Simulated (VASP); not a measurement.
# Ir (P6_3/mmc) in VASP: single point with PBEsol

Aim: the single point of Ir with PBEsol.

Program: VASP 6.6.1. These are calculated values, not measurements. Logs are shortened: lines on timing, memory, paths and dates and some standing lists are left out, and cuts for length are marked.

## 1. The cell of the first run

It takes space group P6_3/mmc (No. 194, hexagonal). The conventional cell has a = 2.719 Å, b = 2.719 Å, c = 4.408 Å, α = 90.00°, β = 90.00°, γ = 120.00°. Within 3.6 Å of Ir (site symmetry -6m2) lie 12 Ir at 2.71 to 2.72 Å.

This isn't the form of Ir at room conditions, which is fcc.

## 2. Single point, PBEsol

File INCAR:

```
SYSTEM = Ir
ALGO = Normal
EDIFF = 1E-6
ENCUT = 560
GGA = PS
GGA_COMPAT = .FALSE.
ISIF = 2
ISMEAR = 0
LASPH = .TRUE.
LCHARG = .TRUE.
LELF = .TRUE.
LREAL = .FALSE.
LVHAR = .TRUE.
LWAVE = .FALSE.
NBANDS = 24
NELM = 120
PREC = Accurate
SIGMA = 0.1
```

File KPOINTS:

```
k-points
0
G
  6 6 4
  0 0 0
```

File POSCAR:

```
Ir
1.0
    2.7188841513      0.0000000000      0.0000000000
   -1.3594420757      2.3546227450      0.0000000000
    0.0000000000      0.0000000000      4.4077117271
Ir
2
Direct
    0.3333333333      0.6666666667      0.2500000000
    0.6666666667      0.3333333333      0.7500000000
```

Potentials or basis: VASP PAW PBE potentials, release 64 (Ir_sv_GW).

On the command line:

```console
cat potpaw_PBE.64/Ir_sv_GW/POTCAR > POTCAR
mpirun -np 1 vasp_std > vasp.out
```

OUTCAR:

```text
SYSTEM = Ir
   EDIFF = 1E-6
   ENCUT = 560
   GGA = PS
   ISIF = 2
   ISMEAR = 0
   LASPH = .TRUE.
   LREAL = .FALSE.
   NELM = 120
   PREC = Accurate

 ion  position               nearest neighbor table
   1  0.333  0.667  0.250-   2 2.71   2 2.71   2 2.71   2 2.71   2 2.71   2 2.71
   2  0.667  0.333  0.750-   1 2.71   1 2.71   1 2.71   1 2.71   1 2.71   1 2.71

  LATTYP: Found a hexagonal cell.
 ALAT       =     2.7188841513
 C/A-ratio  =     1.6211473096

  Lattice vectors:

 A1 = (   2.7188841513,   0.0000000000,   0.0000000000)
 A2 = (  -1.3594420757,   2.3546227450,   0.0000000000)
 A3 = (   0.0000000000,   0.0000000000,   4.4077117271)

Analysis of symmetry for initial positions (statically):
=====================================================================
 Subroutine PRICEL returns:
 Original cell was already a primitive cell.

 Routine SETGRP: Setting up the symmetry group for a
 hexagonal supercell.

 Subroutine GETGRP returns: Found 24 space group operations
 (whereof 12 operations were pure point group operations)
 out of a pool of 24 trial point group operations.

The static configuration has the point symmetry D_3d.
 The point group associated with its full space group is D_6h.

Analysis of symmetry for dynamics (positions and initial velocities):
=====================================================================
 Subroutine PRICEL returns:
 Original cell was already a primitive cell.

 Routine SETGRP: Setting up the symmetry group for a
 hexagonal supercell.

 Subroutine GETGRP returns: Found 24 space group operations
 (whereof 12 operations were pure point group operations)
 out of a pool of 24 trial point group operations.

The dynamic configuration has the point symmetry D_3d.
 The point group associated with its full space group is D_6h.

 Subroutine INISYM returns: Found 24 space group operations
 (whereof 12 operations are pure point group operations),
 and found     1 'primitive' translations

----------------------------------------------------------------------------------------

                                     Primitive cell

  volume of cell :      28.2179

  direct lattice vectors                    reciprocal lattice vectors
     2.718884151  0.000000000  0.000000000     0.367797944  0.212348242  0.000000000
    -1.359442076  2.354622745  0.000000000     0.000000000  0.424696484  0.000000000
     0.000000000  0.000000000  4.407711727     0.000000000  0.000000000  0.226875091

  length of vectors
     2.718884151  2.718884151  4.407711727     0.424696484  0.424696484  0.226875091

  position of ions in fractional coordinates (direct lattice)
     0.333333333  0.666666667  0.250000000
     0.666666667  0.333333333  0.750000000

  ion indices of the primitive-cell ions
   primitive index   ion index
                 1           1
                 2           2

----------------------------------------------------------------------------------------

 KPOINTS: k-points

Automatic generation of k-mesh.
 Grid dimensions read from file:
 generate k-points for:    6    6    4

 Generating k-lattice:

  Cartesian coordinates                     Fractional coordinates (reciprocal lattice)
     0.061299657  0.035391374  0.000000000     0.166666667 -0.000000000  0.000000000
     0.000000000  0.070782747  0.000000000     0.000000000  0.166666667  0.000000000
     0.000000000  0.000000000  0.056718773     0.000000000  0.000000000  0.250000000

  Length of vectors
     0.070782747  0.070782747  0.056718773

  Shift w.r.t. Gamma in fractional coordinates (k-lattice)
     0.000000000  0.000000000  0.000000000

 Subroutine IBZKPT returns following result:
 ===========================================

 Found     21 irreducible k-points:

 Following reciprocal coordinates:
            Coordinates               Weight
  0.000000  0.000000  0.000000      1.000000
  0.166667  0.000000  0.000000      6.000000
  0.333333  0.000000  0.000000      6.000000
  0.500000  0.000000  0.000000      3.000000
  0.166667  0.166667  0.000000      6.000000
  0.333333  0.166667  0.000000     12.000000
[... 13 lines left out ...]
  0.333333  0.166667  0.500000     12.000000
  0.333333  0.333333  0.500000      2.000000
   k-points           NKPTS =     21   k-points in BZ     NKDIM =     21   number of bands    NBANDS=     24
   number of dos      NEDOS =    301   number of ions     NIONS =      2
   total plane-waves  NPLWV =  20736
   dimension x,y,z NGX =    24 NGY =   24 NGZ =   36
   dimension x,y,z NGXF=    48 NGYF=   48 NGZF=   72
   ions per type =               2
   NGX,Y,Z   is equivalent  to a cutoff of  14.67, 14.67, 13.58 a.u.
   NGXF,Y,Z  is equivalent  to a cutoff of  29.35, 29.35, 27.16 a.u.
 SYSTEM =  Ir
   PREC   = accura    normal or accurate (medium, high low for compatibility)
   ISTART =      0    job   : 0-new  1-cont  2-samecut
   ICHARG =      2    charge: 1-file 2-atom 10-const
   ISPIN  =      1    spin polarized calculation?
   LNONCOLLINEAR =      F non collinear calculations
   LSORBIT =      F    spin-orbit coupling
   LASPH  =      T    aspherical Exc in radial PAW
   ENCUT  =  560.0 eV  41.16 Ry    6.42 a.u.   5.25  5.25  8.50*2*pi/ulx,y,z
   NELM   =    120;   NELMIN=  2; NELMDL= -5     # of ELM steps
   EDIFF  = 0.1E-05   stopping-criterion for ELM
   LREAL  =      F    real-space projection
   EDIFFG = 0.1E-04   stopping-criterion for IOM
   NSW    =      0    number of steps for IOM
   IBRION =     -1    ionic relax: 0-MD 1-quasi-New 2-CG
   NFREE  =      0    steps in history (QN), initial steepest desc. (CG)
   ISIF   =      2    stress and relaxation
   ISYM   =      2    0-nonsym 1-usesym 2-fastsym
   POTIM  = 0.5000    time-step for ionic-motion
   TEBEG  =    0.0;   TEEND  =   0.0 temperature during run
   PSTRESS=    0.0 pullay stress
   NELECT =      34.0000    total number of electrons
   NUPDOWN=      -1.0000    fix difference up-down
   EMIN   =  10.00;   EMAX   =-10.00  energy-range for DOS
   EFERMI =   0.00;   METHOD = LEGACY
   ISMEAR =     0;   SIGMA  =   0.10  broadening in eV -4-tet -1-fermi 0-gaus
   EFERMI_NEDOS =   21; number of points for ismear=-14 and -15
   IALGO  =     38    algorithm
   IMIX   =      4    mixing-type and parameters
     AMIX     =   0.40;   BMIX     =  1.00
     AMIX_MAG =   1.60;   BMIX_MAG =  1.00
  volume/ion in A,a.u.               =      14.11        95.21
  Fermi-wavevector in a.u.,A,eV,Ry     =   1.742045  3.291988 41.289888  3.034721
  Thomas-Fermi vector in A             =   2.814386
   LORBIT       =      0    0 simple, 1 ext, 2 COOP (PROOUT), +10 PAW based schemes
   GGA     = PS    functional components
   LHFCALC =     F    Hartree Fock is set to
   AEXX    =    0.0000 exact exchange contribution
   IVDW    =     0    specifies the selected vdW correction
   LEPSILON=     F    determine dielectric tensor
   LRPA    =     F    only Hartree local field effects (RPA)
 non-spin polarized calculation
 Gauss-broadening in eV      SIGMA  =   0.10
  energy-cutoff  :      560.00
  volume of cell :       28.22
 maximum number of plane-waves:       867
 NGX is ok and might be reduce to    24

 number of electron      34.0000000 magnetization

 Free energy of the ion-electron system (eV)
  ---------------------------------------------------
  ext. energy  EPLUGINS =         0.00000000
  ---------------------------------------------------
  free energy    TOTEN  =       -20.62711408 eV

  energy without entropy =      -20.61773778  energy(sigma->0) =      -20.62242593

 E-fermi :  12.7075     XC(G=0): -14.7233

 val. band max:       12.6862627836   @ k =   0.5000   0.0000   0.2500
 cond. band min:      12.8275704740   @ k =   0.1667   0.0000   0.5000
 fundamental gap:      0.1413076903
 Fermi energy:        12.7074958014

 k-point     1 :       0.0000    0.0000    0.0000
  band No.  band energies     occupation
      1     -80.2339      2.00000
      2     -80.1660      2.00000
      3     -37.4676      2.00000
      4     -36.7113      2.00000
      5     -36.7113      2.00000
      6     -36.6568      2.00000
[... 16 lines left out ...]
     23      28.5395      0.00000
     24      29.6954      0.00000

 k-point     2 :       0.1667    0.0000    0.0000
  band No.  band energies     occupation
      1     -80.2196      2.00000
      2     -80.1594      2.00000
      3     -37.4011      2.00000
      4     -36.8600      2.00000
      5     -36.7588      2.00000
      6     -36.7470      2.00000
[... 16 lines left out ...]
     23      29.4485      0.00000
     24      30.3804      0.00000

 k-point     3 :       0.3333    0.0000    0.0000
  band No.  band energies     occupation
      1     -80.1882      2.00000
      2     -80.1485      2.00000
      3     -37.2392      2.00000
      4     -37.1567      2.00000
      5     -37.0398      2.00000
      6     -36.8489      2.00000
[... 16 lines left out ...]
     23      26.5629      0.00000
     24      27.0822      0.00000

 k-point     4 :       0.5000    0.0000    0.0000
  band No.  band energies     occupation
      1     -80.1687      2.00000
      2     -80.1469      2.00000
      3     -37.3049      2.00000
      4     -37.1803      2.00000
      5     -37.1205      2.00000
      6     -36.8919      2.00000
[... 16 lines left out ...]
     23      23.9939      0.00000
     24      24.1461      0.00000

 k-point     5 :       0.1667    0.1667    0.0000
  band No.  band energies     occupation
      1     -80.1963      2.00000
      2     -80.1504      2.00000
      3     -37.2854      2.00000
      4     -37.0230      2.00000
      5     -37.0017      2.00000
      6     -36.8108      2.00000
[... 370 lines left out ...]
 k-point    19 :       0.1667    0.1667    0.5000
  band No.  band energies     occupation
      1     -80.1736      2.00000
      2     -80.1736      2.00000
      3     -37.1811      2.00000
      4     -37.1811      2.00000
      5     -36.8531      2.00000
      6     -36.8531      2.00000
[... 16 lines left out ...]
     23      28.6603      0.00000
     24      28.6603      0.00000

 k-point    20 :       0.3333    0.1667    0.5000
  band No.  band energies     occupation
      1     -80.1574      2.00000
      2     -80.1574      2.00000
      3     -37.3031      2.00000
      4     -37.3031      2.00000
      5     -36.9367      2.00000
      6     -36.9367      2.00000
[... 16 lines left out ...]
     23      26.4667      0.00000
     24      26.4667      0.00000

 k-point    21 :       0.3333    0.3333    0.5000
  band No.  band energies     occupation
      1     -80.1521      2.00000
      2     -80.1521      2.00000
      3     -37.2588      2.00000
      4     -37.2588      2.00000
      5     -37.0659      2.00000
      6     -37.0659      2.00000
[... 16 lines left out ...]
     23      22.8692      0.00000
     24      22.8692      0.00000

------------------------ aborting loop because EDIFF is reached ----------------------------------------

  FORCE on cell =-STRESS in cart. coord.  units (eV):
  Direction    XX          YY          ZZ          XY          YZ          ZX
  --------------------------------------------------------------------------------------
  -------------------------------------------------------------------------------------
  Total        0.0680913      0.0680913     -1.0649675     -0.0000000      0.0000000      0.0000000
  in kB        3.8661335      3.8661335    -60.4674588     -0.0000000      0.0000000      0.0000000
  external PRESSURE =     -17.5783973 kB  Pullay stress =       0.0000000 kB

 VOLUME and BASIS-vectors are now :
 -----------------------------------------------------------------------------
  energy-cutoff  :      560.00
  volume of cell :       28.22
      direct lattice vectors                 reciprocal lattice vectors
     2.718884151  0.000000000  0.000000000     0.367797944  0.212348242  0.000000000
    -1.359442076  2.354622745  0.000000000     0.000000000  0.424696484  0.000000000
     0.000000000  0.000000000  4.407711727     0.000000000  0.000000000  0.226875091

 POSITION                                       TOTAL-FORCE (eV/Angst)
 -----------------------------------------------------------------------------------
     -0.00000      1.56975      1.10193         0.000000      0.000000      0.000000
      1.35944      0.78487      3.30578        -0.000000      0.000000      0.000000
 -----------------------------------------------------------------------------------
    total drift:                               -0.000000      0.000000     -0.000000

  FREE ENERGIE OF THE ION-ELECTRON SYSTEM (eV)
  ---------------------------------------------------
  free  energy   TOTEN  =       -20.6271140781 eV

  energy  without entropy=      -20.6177377754  energy(sigma->0) =      -20.62242593
```

Wall time 15 s (1 thread of AMD EPYC 7R13 (Zen 3), shared host); peak memory 0.13 GiB.

Results:

```yaml
Free_energy: -20.6271 eV
Pressure: -1.8 GPa
Band_gap_on_the_k_mesh: zero (bands 17 and 18 overlap by 3.37 eV)
```

Stress tensor (GPa, compression positive):
```
 0.39  0.00  0.00
 0.00  0.39  0.00
 0.00  0.00 -6.05
```

Levels at points of the mesh, in eV from the Fermi level:
| k point | band 15 | band 16 | band 17 | band 18 | band 19 | band 20 |
| --- | --- | --- | --- | --- | --- | --- |
| (0.00, 0.00, 0.00) | -2.99 | -2.23 | -2.23 | -0.69 | 0.46 | 0.46 |
| (0.50, 0.00, 0.00) | -2.82 | 0.96 | 1.18 | 1.38 | 3.18 | 4.64 |
| (0.00, 0.00, 0.50) | -3.79 | -3.79 | -0.28 | -0.28 | -0.28 | -0.28 |
| (0.50, 0.00, 0.50) | -0.83 | -0.83 | 1.21 | 1.21 | 2.22 | 2.22 |

Caveat: the k points lie up to 0.44 Å⁻¹ apart, too coarse for converged energies and pressures of a metal; the PAW data sets were made with another functional, which shifts forces and pressure a little; spin-orbit coupling is left out, which moves the levels of the heavy elements.

The gap in the log of VASP goes by the Fermi energy; the results here count the filled bands.